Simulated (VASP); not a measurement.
# Al6O (P312) in VASP: relaxation of cell and atoms with PBE

Aim: the relaxation of cell and atoms of Al6O with PBE.

All numbers are computed with VASP 6.6.1; they aren't measurements. Logs are shortened: lines on timing, memory, paths and dates and some standing lists are left out, and cuts for length are marked.

### Step 1. The cell of the first run

Symmetry: P312, No. 149, trigonal system. Conventional cell: a = 4.958 Å, b = 4.958 Å, c = 5.602 Å, α = 90.00°, β = 90.00°, γ = 120.00°. Al (site symmetry 1) has 1 O at 2.17 Å and 5 Al at 2.32 to 2.64 Å within 2.9 Å. Within 2.9 Å of O (site symmetry 32) lie 6 Al at 2.17 Å.

The cell was generated, and may not be a known phase.

### Step 2. Relaxation of cell and atoms, PBE

The input, INCAR:

```
PREC = Accurate
ENCUT = 600
EDIFF = 1E-7
ISMEAR = 0
SIGMA = 0.2
LREAL = False
LASPH = True
NELM = 120
ALGO = Normal
ISIF = 3
LWAVE = False
LCHARG = False
GGA = PE
IBRION = 2
NSW = 36
EDIFFG = -0.08
GGA_COMPAT = False
NELMIN = 4
```

The input, KPOINTS:

```
Automatic mesh
0
Gamma
  4 4 3
```

The input, POSCAR:

```
Al6O
1.0
    4.9576422500      0.0000000000      0.0000000000
   -2.4788211300      4.2934441300      0.0000000000
    0.0000000000      0.0000000000      5.6022946300
Al O
6 1
Direct
    0.3550127600      0.1746063500      0.2762682200
    0.8253936500      0.1804064100      0.2762682200
    0.8195935900      0.6449872400      0.2762682200
    0.8253936500      0.6449872400      0.7237317800
    0.8195935900      0.1746063500      0.7237317800
    0.3550127600      0.1804064100      0.7237317800
    0.0000000000      0.0000000000      0.0000000000
```

Potentials or basis: VASP PAW PBE potentials, release 64 (Al, O).

Launch:

```bash
cat potpaw_PBE.64/Al/POTCAR potpaw_PBE.64/O/POTCAR > POTCAR
mpirun -np 1 vasp_std > vasp.out
```

OUTCAR:

```text
PREC = Accurate
   ENCUT = 600
   EDIFF = 1E-7
   ISMEAR = 0
   LREAL = False
   LASPH = True
   NELM = 120
   ISIF = 3
   GGA = PE
   IBRION = 2
   NSW = 36
   EDIFFG = -0.08
   NELMIN = 4

 ion  position               nearest neighbor table
   1  0.355  0.175  0.276-   7 2.17   3 2.32   2 2.32   6 2.51   3 2.64   2 2.64   6 3.10
   2  0.825  0.180  0.276-   7 2.17   1 2.32   3 2.32   5 2.51   1 2.64   3 2.64   5 3.10
   3  0.820  0.645  0.276-   7 2.17   1 2.32   2 2.32   4 2.51   1 2.64   2 2.64   4 3.10
   4  0.825  0.645  0.724-   7 2.17   6 2.32   5 2.32   3 2.51   6 2.64   5 2.64   3 3.10
   5  0.820  0.175  0.724-   7 2.17   6 2.32   4 2.32   2 2.51   6 2.64   4 2.64   2 3.10
   6  0.355  0.180  0.724-   7 2.17   4 2.32   5 2.32   1 2.51   4 2.64   5 2.64   1 3.10
   7  0.000  0.000  0.000-   6 2.17   1 2.17   3 2.17   4 2.17   5 2.17   2 2.17

  LATTYP: Found a hexagonal cell.
 ALAT       =     4.9576422500
 C/A-ratio  =     1.1300320490

  Lattice vectors:

 A1 = (   4.9576422500,   0.0000000000,   0.0000000000)
 A2 = (  -2.4788211300,   4.2934441300,   0.0000000000)
 A3 = (   0.0000000000,   0.0000000000,   5.6022946300)

Analysis of symmetry for initial positions (statically):
=====================================================================
 Subroutine PRICEL returns:
 Original cell was already a primitive cell.

 Routine SETGRP: Setting up the symmetry group for a
 hexagonal supercell.

 Subroutine GETGRP returns: Found  6 space group operations
 (whereof  6 operations were pure point group operations)
 out of a pool of 24 trial point group operations.

The static configuration has the point symmetry D_3 .

Analysis of symmetry for dynamics (positions and initial velocities):
=====================================================================
 Subroutine PRICEL returns:
 Original cell was already a primitive cell.

 Routine SETGRP: Setting up the symmetry group for a
 hexagonal supercell.

 Subroutine GETGRP returns: Found  6 space group operations
 (whereof  6 operations were pure point group operations)
 out of a pool of 24 trial point group operations.

The dynamic configuration has the point symmetry D_3 .

 Subroutine INISYM returns: Found  6 space group operations
 (whereof  6 operations are pure point group operations),
 and found     1 'primitive' translations

----------------------------------------------------------------------------------------

                                     Primitive cell
[... 89 lines left out ...]
   IBRION =      2    ionic relax: 0-MD 1-quasi-New 2-CG
   NFREE  =      1    steps in history (QN), initial steepest desc. (CG)
   ISIF   =      3    stress and relaxation
   ISYM   =      2    0-nonsym 1-usesym 2-fastsym
   POTIM  = 0.5000    time-step for ionic-motion
   TEBEG  =    0.0;   TEEND  =   0.0 temperature during run
   PSTRESS=    0.0 pullay stress
   NELECT =      24.0000    total number of electrons
   NUPDOWN=      -1.0000    fix difference up-down
   EMIN   =  10.00;   EMAX   =-10.00  energy-range for DOS
   EFERMI =   0.00;   METHOD = LEGACY
   ISMEAR =     0;   SIGMA  =   0.20  broadening in eV -4-tet -1-fermi 0-gaus
   EFERMI_NEDOS =   21; number of points for ismear=-14 and -15
   IALGO  =     38    algorithm
   IMIX   =      4    mixing-type and parameters
     AMIX     =   0.40;   BMIX     =  1.00
     AMIX_MAG =   1.60;   BMIX_MAG =  1.00
  volume/ion in A,a.u.               =      17.04       114.96
  Fermi-wavevector in a.u.,A,eV,Ry     =   0.959392  1.812989 12.523261  0.920434
  Thomas-Fermi vector in A             =   2.088584
   LORBIT       =      0    0 simple, 1 ext, 2 COOP (PROOUT), +10 PAW based schemes
   GGA     = PE    functional components
   LHFCALC =     F    Hartree Fock is set to
   AEXX    =    0.0000 exact exchange contribution
   IVDW    =     0    specifies the selected vdW correction
   LEPSILON=     F    determine dielectric tensor
   LRPA    =     F    only Hartree local field effects (RPA)
 conjugate gradient relaxation of ions
 non-spin polarized calculation
 Gauss-broadening in eV      SIGMA  =   0.20
  energy-cutoff  :      600.00
  volume of cell :      119.25
 maximum number of plane-waves:      3994
   NGX = 19   NGY = 19   NGZ = 23

--------------------------------------- Ionic step        1  -------------------------------------------

 number of electron      24.0000004 magnetization

 Free energy of the ion-electron system (eV)
  ---------------------------------------------------
  ext. energy  EPLUGINS =         0.00000000
  ---------------------------------------------------
  free energy    TOTEN  =       -24.10239296 eV

  energy without entropy =      -23.97408411  energy(sigma->0) =      -24.03823854

------------------------ aborting loop because EDIFF is reached ----------------------------------------

  FORCE on cell =-STRESS in cart. coord.  units (eV):
  Direction    XX          YY          ZZ          XY          YZ          ZX
  --------------------------------------------------------------------------------------
  -------------------------------------------------------------------------------------
  Total       14.9526001     14.9526001     11.0874683     -0.0000000      0.0000000     -0.0000000
  in kB      200.9001941    200.9001940    148.9690427     -0.0000002      0.0000000     -0.0000000
  external PRESSURE =     183.5898103 kB  Pullay stress =       0.0000000 kB
[... 28 lines left out ...]
--------------------------------------- Ionic step        2  -------------------------------------------

 number of electron      24.0000004 magnetization

 E-fermi :   4.0839     XC(G=0):  -8.5976

 val. band max:        4.0529334616   @ k =   0.2500   0.0000   0.3333
 cond. band min:       4.1303566799   @ k =   0.0000   0.0000   0.3333
 fundamental gap:      0.0774232183
 Fermi energy:         4.0839458107

 k-point     1 :       0.0000    0.0000    0.0000
  band No.  band energies     occupation
      1     -15.8097      2.00000
      2      -4.1374      2.00000
      3      -4.0298      2.00000
      4      -2.1811      2.00000
      5      -2.1811      2.00000
      6       0.2783      2.00000
[... 405 lines left out ...]
--------------------------------------- Ionic step        8  -------------------------------------------

 number of electron      23.9999999 magnetization

 Free energy of the ion-electron system (eV)
  ---------------------------------------------------
  ext. energy  EPLUGINS =         0.00000000
  ---------------------------------------------------
  free energy    TOTEN  =       -26.33992911 eV

  energy without entropy =      -26.29597371  energy(sigma->0) =      -26.31795141

 E-fermi :   4.3521     XC(G=0):  -8.7795

 val. band max:        4.2378242405   @ k =   0.0000   0.0000   0.3333
 cond. band min:       4.4538606678   @ k =   0.0000   0.0000   0.3333
 fundamental gap:      0.2160364273
 Fermi energy:         4.3520927908

 k-point     1 :       0.0000    0.0000    0.0000
  band No.  band energies     occupation
      1     -15.7958      2.00000
      2      -3.9815      2.00000
      3      -3.8984      2.00000
      4      -2.1186      2.00000
      5      -2.1186      2.00000
      6       0.0725      2.00000
[... 194 lines left out ...]
  FREE ENERGIE OF THE ION-ELECTRON SYSTEM (eV)
  ---------------------------------------------------
  free  energy   TOTEN  =       -26.3399291138 eV

  energy  without entropy=      -26.2959737075  energy(sigma->0) =      -26.31795141

 reached required accuracy - stopping structural energy minimisation
```

Wall time 3.2 min (1 thread of Intel Xeon 8481C, shared host); peak memory 0.26 GiB.

Results:

* Free energy: -26.3399 eV
* Relaxed volume: 21.23 Å³/atom
* Relaxed cell: a = 5.301 Å, b = 5.301 Å, c = 6.106 Å, α = 90.00°, β = 90.00°, γ = 120.00°
* Space group after relaxing (to 0.1 Å): P-6m2 (No. 187)
* Energy gained by relaxing: 319.6 meV/atom
* Ionic steps: 8
* Pressure after relaxing: 0.2 GPa
* Largest force after relaxing: 0.046 eV/Å
* Band gap on the k mesh: zero (bands 12 and 13 overlap by 0.51 eV)

Forces on the atoms (eV/Å):
```
Al   0.012 -0.029 -0.034
Al   0.019  0.025 -0.034
Al  -0.031  0.004 -0.034
Al   0.031  0.004  0.034
Al  -0.012 -0.029  0.034
Al  -0.019  0.025  0.034
O    0.000  0.000  0.000
```

Step by step:
| step | energy change (eV) | largest force (eV/Å) | pressure (GPa) | volume (Å³) |
| --- | --- | --- | --- | --- |
| 1 | 0.0000 | 2.8509 | 18.36 | 119.25 |
| 2 | -1.9698 | 0.6607 | -1.92 | 156.18 |
| 3 | -2.0601 | 0.5704 | 0.34 | 147.10 |
| 4 | -2.0602 | 0.5730 | 0.16 | 147.70 |
| 5 | -2.1545 | 0.3857 | -0.33 | 149.05 |
| 6 | -2.2157 | 0.2186 | -0.78 | 150.93 |
| 7 | -2.2180 | 0.2322 | -0.85 | 151.34 |
| 8 | -2.2375 | 0.0465 | 0.23 | 148.58 |

Final structure:
```
Al O
1.0
     5.30069    0.00000    0.00000
    -2.65035    4.59054    0.00000
     0.00000    0.00000    6.10626
Al O
6 1
Direct
  0.33708 0.16399 0.25347
  0.83601 0.17308 0.25347
  0.82692 0.66292 0.25347
  0.83601 0.66292 0.74653
  0.82692 0.16399 0.74653
  0.33708 0.17308 0.74653
  0.00000 0.00000 0.00000
```

Levels at points of the mesh, in eV from the Fermi level:
```csv
k point,band 10,band 11,band 12,band 13,band 14,band 15
"(0.00, 0.00, 0.00)",-1.70,-0.44,-0.44,0.61,0.94,0.94
"(0.50, 0.00, 0.00)",-1.56,-1.07,-0.53,0.35,0.63,1.86
```

Caveat: the k points lie up to 0.34 Å⁻¹ apart in the final cell, too coarse for converged energies and pressures of a metal; the volume moved by over 15 % at a fixed basis, so the end points are rough; the relaxation stopped at a loose force limit of 0.08 eV/Å, so its end isn't a converged minimum.

The gap in the log of VASP goes by the Fermi energy; the results here count the filled bands.